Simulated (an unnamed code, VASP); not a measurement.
## One calculation of Ag, two programs

```
Ag
1.0
     1.51516    0.87478    7.41520
    -1.51516    0.87478    7.41520
     0.00000   -1.74956    7.41520
Ag
3
Direct
  0.00000 0.00000 0.00000
  0.77771 0.77771 0.77771
  0.22229 0.22229 0.22229
```

Alike in both runs: task single point; functional PBE; k mesh 18 × 18 × 18; occupations gaussian, width 0.1 eV; no spin polarisation; Hubbard terms Ag d U = 5.0 eV.

|  | VASP | unnamed code |
| --- | --- | --- |
| version | VASP 6.6.1 | unnamed code |
| potentials or method | VASP PAW PBE potentials, release 64 (Ag) | scalar-relativistic, plane waves, PAW |
| plane-wave cutoff (eV) | 520 | 420 |
| valence electrons in the cell | 33 | 57 |

```csv
,VASP,unnamed code,unnamed code less VASP
gap on the k mesh at the Fermi level (eV),none,none,-
pressure (GPa),-5.6,-4.3,+1.34
"traceless stress, the component that is largest in VASP (GPa)",0.09,0.05,-0.038
```

The programs project onto different local orbitals, so the same U acts differently, and such runs can settle in different states. A gap of «none» marks a metal or a gap that the smearing closes. VASP's potentials hold 33 valence electrons a cell and the unnamed code's 57, so a difference there can come from the potentials and not from the codes. The unnamed code's warnings: filled band counts differ across k points.

How long it took:

|  | VASP | unnamed code |
| --- | --- | --- |
| wall time | not given | 82 s |
| run on | 4 cores (one MPI rank each) | 1 thread |
| processor | virtual AMD Turin | Intel Xeon Platinum 8259CL (Skylake/Cascade Lake) |
| launch command | `mpirun -np 4 vasp_std > vasp.out` | `dft run input.yaml --threads 1 --pin off --max-ram 2560MiB --backend cpu --events-out ev --progress --plain --runs-dir out` |

Each run was timed once on a host shared with other jobs, which can slow it. A run may also have computed things that aren't shown. The unnamed code was a development build. These times show the scale of the cost.
